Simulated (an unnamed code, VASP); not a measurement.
## Two plane-wave programs on ZnH2

```
CELL_PARAMETERS angstrom
3.22878 0.00000 0.00000
-1.61439 2.79620 0.00000
0.00000 0.00000 10.00921
ATOMIC_POSITIONS crystal
Zn 0.00000 0.00000 0.87500
Zn 0.00000 0.00000 0.12500
H 0.33333 0.66667 0.00000
H 0.33333 0.66667 0.50000
H 0.66667 0.33333 0.25000
H 0.66667 0.33333 0.75000
```

Change from the starting cell: ordered vacancies on the cation sites of nickel arsenide (P-6m2, No. 187).

Alike in both runs: task relaxation of cell and atoms; functional PBE; k mesh 6 × 6 × 2; occupations gaussian, width 0.1 eV; no spin polarisation.

|  | VASP | unnamed code |
| --- | --- | --- |
| version | VASP 6.6.1 | unnamed code |
| potentials or method | VASP PAW PBE potentials, release 64 (Zn, H), cutoff 600 eV | scalar-relativistic, plane waves, PAW |
| valence electrons in the cell | 28 | 28 |

VASP gave:

```
gap on the k mesh at the Fermi level, each at its own relaxed structure (eV) : none
relaxed volume (Å³/atom)                                                     : 8.19
relaxed cell length with the largest relative difference (Å)                 : 3.044
```

Question: Estimate the unnamed code's values.

Answer: gap on the k mesh at the Fermi level, each at its own relaxed structure (eV): none; relaxed volume (Å³/atom): 8.17; relaxed cell length with the largest relative difference (Å): 3.039.

A gap of «none» marks a metal or a gap that the smearing closes.

The k mesh is coarse, so the values compare programs but aren't converged. Noted on VASP's run: the volume moved by over 15 %.

Time and hardware:

- unnamed code: 91 s of wall time on 1 thread of an Arm Neoverse N1, started by `dft run input.yaml --threads 1 --pin off --max-ram 2560MiB --backend cpu --events-out ev --progress --plain --runs-dir out`.

Each time is that of a single run on a shared host, so it is rough. The unnamed code's time covers its whole relaxation, of 15 steps. The unnamed code was a development build.
